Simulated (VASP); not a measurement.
# N (Imma) in VASP: single point with PBE

Aim: the single point of N with PBE.

Program: VASP 6.6.1. These are calculated values, not measurements. Logs are shortened: lines on timing, memory, paths and dates and some standing lists are left out, and cuts for length are marked.

## Step 1: The cell of the first run

The structure is orthorhombic, space group Imma (No. 74). The conventional cell has a = 2.959 Å, b = 2.959 Å, c = 4.184 Å, α = 90.00°, β = 90.00°, γ = 90.00°. N (site symmetry mm2) has 4 N at 1.79 to 1.83 Å within 2.4 Å.

## Step 2: Single point, PBE (atom 1 (N) moved by [0.03, 0.0, 0.0] A)

File INCAR:

```
SYSTEM = N
ALGO = Normal
EDIFF = 1E-7
ENCUT = 520
GGA = PE
ISIF = 2
ISMEAR = -1
LASPH = .TRUE.
LCHARG = .TRUE.
LELF = .TRUE.
LREAL = .FALSE.
LVHAR = .TRUE.
LWAVE = .FALSE.
NBANDS = 12
NELM = 60
PREC = Accurate
SIGMA = 0.08
```

File KPOINTS:

```
k-points
0
G
  13 13 13
  0 0 0
```

File POSCAR:

```
N
1.0
    0.0000000000      2.0920680405      2.0920680405
    2.0920680405      0.0000000000      2.0920680405
    2.0920680405      2.0920680405      0.0000000000
N
2
Direct
   -0.0071699389      0.0071699389      0.0071699389
    0.2500000000      0.2500000000      0.2500000000
```

Potentials or basis: VASP PAW PBE potentials, release 64 (N).

The run is started by

```console
cat potpaw_PBE.64/N/POTCAR > POTCAR
mpirun -np 1 vasp_std > vasp.out
```

OUTCAR:

```text
SYSTEM = N
   EDIFF = 1E-7
   ENCUT = 520
   GGA = PE
   ISIF = 2
   ISMEAR = -1
   LASPH = .TRUE.
   LREAL = .FALSE.
   NELM = 60
   PREC = Accurate

 ion  position               nearest neighbor table
   1  0.993  0.007  0.007-
   2  0.250  0.250  0.250-

  LATTYP: Found a face centered cubic cell.
 ALAT       =     4.1841360810

  Lattice vectors:

 A1 = (   0.0000000000,   2.0920680405,   2.0920680405)
 A2 = (   2.0920680405,   0.0000000000,   2.0920680405)
 A3 = (   2.0920680405,   2.0920680405,   0.0000000000)

Analysis of symmetry for initial positions (statically):
=====================================================================
 Subroutine PRICEL returns:
 Original cell was already a primitive cell.

 Routine SETGRP: Setting up the symmetry group for a
 face centered cubic supercell.

 Subroutine GETGRP returns: Found  8 space group operations
 (whereof  4 operations were pure point group operations)
 out of a pool of 48 trial point group operations.

The static configuration has the point symmetry C_2v.
 The point group associated with its full space group is D_2h.

Analysis of symmetry for dynamics (positions and initial velocities):
=====================================================================
 Subroutine PRICEL returns:
 Original cell was already a primitive cell.

 Routine SETGRP: Setting up the symmetry group for a
 face centered cubic supercell.

 Subroutine GETGRP returns: Found  8 space group operations
 (whereof  4 operations were pure point group operations)
 out of a pool of 48 trial point group operations.

The dynamic configuration has the point symmetry C_2v.
 The point group associated with its full space group is D_2h.

 Subroutine INISYM returns: Found  8 space group operations
 (whereof  4 operations are pure point group operations),
 and found     1 'primitive' translations

----------------------------------------------------------------------------------------

                                     Primitive cell

  volume of cell :      18.3129

  direct lattice vectors                    reciprocal lattice vectors
     0.000000000  2.092068041  2.092068041    -0.238997963  0.238997963  0.238997963
     2.092068041  0.000000000  2.092068041     0.238997963 -0.238997963  0.238997963
     2.092068041  2.092068041  0.000000000     0.238997963  0.238997963 -0.238997963

  length of vectors
     2.958630996  2.958630996  2.958630996     0.413956615  0.413956615  0.413956615

  position of ions in fractional coordinates (direct lattice)
     0.992830061  0.007169939  0.007169939
     0.250000000  0.250000000  0.250000000

  ion indices of the primitive-cell ions
   primitive index   ion index
                 1           1
                 2           2

----------------------------------------------------------------------------------------

 KPOINTS: k-points

Automatic generation of k-mesh.
 Grid dimensions read from file:
 generate k-points for:   13   13   13

 Generating k-lattice:

  Cartesian coordinates                     Fractional coordinates (reciprocal lattice)
    -0.018384459  0.018384459  0.018384459     0.076923077  0.000000000  0.000000000
     0.018384459 -0.018384459  0.018384459     0.000000000  0.076923077  0.000000000
     0.018384459  0.018384459 -0.018384459     0.000000000  0.000000000  0.076923077

  Length of vectors
     0.031842817  0.031842817  0.031842817

  Shift w.r.t. Gamma in fractional coordinates (k-lattice)
     0.000000000  0.000000000  0.000000000

 Subroutine IBZKPT returns following result:
 ===========================================

 Found    343 irreducible k-points:

 Following reciprocal coordinates:
            Coordinates               Weight
  0.000000  0.000000  0.000000      1.000000
  0.076923  0.000000  0.000000      4.000000
  0.000000  0.076923  0.000000      4.000000
  0.153846  0.000000  0.000000      4.000000
  0.000000  0.153846  0.000000      4.000000
  0.230769  0.000000  0.000000      4.000000
[... 16 lines left out ...]
  0.153846 -0.076923 -0.076923      4.000000
  0.307692  0.076923  0.000000      8.000000
 [... further k-points ...]
   k-points           NKPTS =    343   k-points in BZ     NKDIM =    343   number of bands    NBANDS=     12
   number of dos      NEDOS =    301   number of ions     NIONS =      2
   total plane-waves  NPLWV =  13824
   dimension x,y,z NGX =    24 NGY =   24 NGZ =   24
   dimension x,y,z NGXF=    48 NGYF=   48 NGZF=   48
   ions per type =               2
   NGX,Y,Z   is equivalent  to a cutoff of  13.49, 13.49, 13.49 a.u.
   NGXF,Y,Z  is equivalent  to a cutoff of  26.97, 26.97, 26.97 a.u.
 SYSTEM =  N
   PREC   = accura    normal or accurate (medium, high low for compatibility)
   ISTART =      0    job   : 0-new  1-cont  2-samecut
   ICHARG =      2    charge: 1-file 2-atom 10-const
   ISPIN  =      1    spin polarized calculation?
   LNONCOLLINEAR =      F non collinear calculations
   LSORBIT =      F    spin-orbit coupling
   LASPH  =      T    aspherical Exc in radial PAW
   ENCUT  =  520.0 eV  38.22 Ry    6.18 a.u.   5.50  5.50  5.50*2*pi/ulx,y,z
   NELM   =     60;   NELMIN=  2; NELMDL= -5     # of ELM steps
   EDIFF  = 0.1E-06   stopping-criterion for ELM
   LREAL  =      F    real-space projection
   EDIFFG = 0.1E-05   stopping-criterion for IOM
   NSW    =      0    number of steps for IOM
   IBRION =     -1    ionic relax: 0-MD 1-quasi-New 2-CG
   NFREE  =      0    steps in history (QN), initial steepest desc. (CG)
   ISIF   =      2    stress and relaxation
   ISYM   =      2    0-nonsym 1-usesym 2-fastsym
   POTIM  = 0.5000    time-step for ionic-motion
   TEBEG  =    0.0;   TEEND  =   0.0 temperature during run
   PSTRESS=    0.0 pullay stress
   NELECT =      10.0000    total number of electrons
   NUPDOWN=      -1.0000    fix difference up-down
   EMIN   =  10.00;   EMAX   =-10.00  energy-range for DOS
   EFERMI =   0.00;   METHOD = LEGACY
   ISMEAR =    -1;   SIGMA  =   0.08  broadening in eV -4-tet -1-fermi 0-gaus
   EFERMI_NEDOS =   21; number of points for ismear=-14 and -15
   IALGO  =     38    algorithm
   IMIX   =      4    mixing-type and parameters
     AMIX     =   0.40;   BMIX     =  1.00
     AMIX_MAG =   1.60;   BMIX_MAG =  1.00
  volume/ion in A,a.u.               =       9.16        61.79
  Fermi-wavevector in a.u.,A,eV,Ry     =   1.338101  2.528645 24.361441  1.790515
  Thomas-Fermi vector in A             =   2.466598
   LORBIT       =      0    0 simple, 1 ext, 2 COOP (PROOUT), +10 PAW based schemes
   GGA     = PE    functional components
   LHFCALC =     F    Hartree Fock is set to
   AEXX    =    0.0000 exact exchange contribution
   IVDW    =     0    specifies the selected vdW correction
   LEPSILON=     F    determine dielectric tensor
   LRPA    =     F    only Hartree local field effects (RPA)
 non-spin polarized calculation
  energy-cutoff  :      520.00
  volume of cell :       18.31
 maximum number of plane-waves:       531
 NGX is ok and might be reduce to    24
   NGX = 11   NGY = 11   NGZ = 11

 number of electron      10.0000000 magnetization

 Free energy of the ion-electron system (eV)
  ---------------------------------------------------
  ext. energy  EPLUGINS =         0.00000000
  ---------------------------------------------------
  free energy    TOTEN  =       -10.41717058 eV

  energy without entropy =      -10.40414010  energy(sigma->0) =      -10.41065534

 E-fermi :   4.3366     XC(G=0): -10.9834

 val. band max:        4.3348458598   @ k =  -0.2308   0.3846   0.1538
 cond. band min:       4.3426564225   @ k =   0.1538   0.1538   0.0000
 fundamental gap:      0.0078105628
 Fermi energy:         4.3365823103

 k-point     1 :       0.0000    0.0000    0.0000
  band No.  band energies     occupation
      1     -16.1533      2.00000
      2      -1.7056      2.00000
      3       0.4595      2.00000
      4       0.7539      2.00000
      5       1.0318      2.00000
      6       4.5959      0.07524
      7       4.8488      0.00331
      8       5.1308      0.00010
      9      15.2001      0.00000
     10      26.5768      0.00000
     11      26.5969      0.00000
     12      26.6257      0.00000

 k-point     2 :       0.0769    0.0000    0.0000
  band No.  band energies     occupation
      1     -16.0509      2.00000
      2      -2.4061      2.00000
      3       0.5061      2.00000
      4       0.8997      2.00000
      5       0.9586      2.00000
      6       4.7542      0.01076
      7       5.0108      0.00044
      8       5.2929      0.00001
      9      15.4102      0.00000
     10      25.0592      0.00000
     11      25.1344      0.00000
     12      26.1798      0.00000

 k-point     3 :       0.0000    0.0769    0.0000
  band No.  band energies     occupation
      1     -16.0532      2.00000
      2      -2.3075      2.00000
      3       0.3541      2.00000
      4       0.7063      2.00000
      5       1.1808      2.00000
      6       4.7834      0.00747
      7       5.0170      0.00040
      8       5.2680      0.00002
      9      15.4197      0.00000
     10      25.1527      0.00000
     11      25.2127      0.00000
     12      25.9445      0.00000
[... 286 lines left out ...]
 k-point    23 :       0.1538   -0.0769   -0.0769
  band No.  band energies     occupation
      1     -15.3565      2.00000
      2      -4.9008      2.00000
      3      -0.3908      2.00000
      4      -0.0505      2.00000
      5       2.0614      2.00000
      6       5.1773      0.00005
      7       5.8909      0.00000
      8       6.6234      0.00000
      9      16.4885      0.00000
     10      21.4210      0.00000
     11      24.7107      0.00000
     12      25.2861      0.00000

 k-point    24 :       0.3077    0.0769    0.0000
  band No.  band energies     occupation
      1     -14.7572      2.00000
      2      -6.4166      2.00000
      3      -0.6335      2.00000
      4      -0.4244      2.00000
      5       2.0028      2.00000
      6       5.5318      0.00000
      7       6.5757      0.00000
      8       7.3894      0.00000
      9      16.9715      0.00000
     10      20.8688      0.00000
     11      24.1149      0.00000
     12      24.3645      0.00000

 [... further k-points ...]

------------------------ aborting loop because EDIFF is reached ----------------------------------------

  FORCE on cell =-STRESS in cart. coord.  units (eV):
  Direction    XX          YY          ZZ          XY          YZ          ZX
  --------------------------------------------------------------------------------------
  -------------------------------------------------------------------------------------
  Total        0.0509353     -0.0316454     -0.0316454      0.0000000     -0.3064610      0.0000000
  in kB        4.4562770     -2.7686206     -2.7686206      0.0000000    -26.8119505      0.0000000
  external PRESSURE =      -0.3603214 kB  Pullay stress =       0.0000000 kB

 VOLUME and BASIS-vectors are now :
 -----------------------------------------------------------------------------
  energy-cutoff  :      520.00
  volume of cell :       18.31
      direct lattice vectors                 reciprocal lattice vectors
     0.000000000  2.092068041  2.092068041    -0.238997963  0.238997963  0.238997963
     2.092068041  0.000000000  2.092068041     0.238997963 -0.238997963  0.238997963
     2.092068041  2.092068041  0.000000000     0.238997963  0.238997963 -0.238997963

 POSITION                                       TOTAL-FORCE (eV/Angst)
 -----------------------------------------------------------------------------------
      0.03000      2.09207      2.09207         0.007496      0.000000      0.000000
      1.04603      1.04603      1.04603        -0.007496     -0.000000     -0.000000
 -----------------------------------------------------------------------------------
    total drift:                                0.000003      0.000000      0.000000

  FREE ENERGIE OF THE ION-ELECTRON SYSTEM (eV)
  ---------------------------------------------------
  free  energy   TOTEN  =       -10.4171705771 eV

  energy  without entropy=      -10.4041401013  energy(sigma->0) =      -10.41065534
```

It used 82 s of CPU time on 1 thread of AMD EPYC 7R13 Processor (Zen 3), on a shared host.

Results:

```
Free energy            : -10.4172 eV
Pressure               : 0.0 GPa
Largest force          : 0.007 eV/Å
Band gap on the k mesh : zero (band 5 reaches 5.09 eV, above the bottom of band 6 at 3.78 eV)
```

Forces in eV/Å, atoms in the order of the input:
```
N    0.007  0.000  0.000
N   -0.007  0.000  0.000
```

Levels at points of the mesh, in eV from the Fermi level:
```tsv
k point	band 2	band 3	band 4	band 5	band 6	band 7	band 8	band 9
(0.00, 0.00, 0.00)	-6.04	-3.88	-3.58	-3.30	0.26	0.51	0.79	10.86
```

Caveat: the cell differs from its parent crystal (atom 1 (N) moved by [0.03, 0.0, 0.0] A).
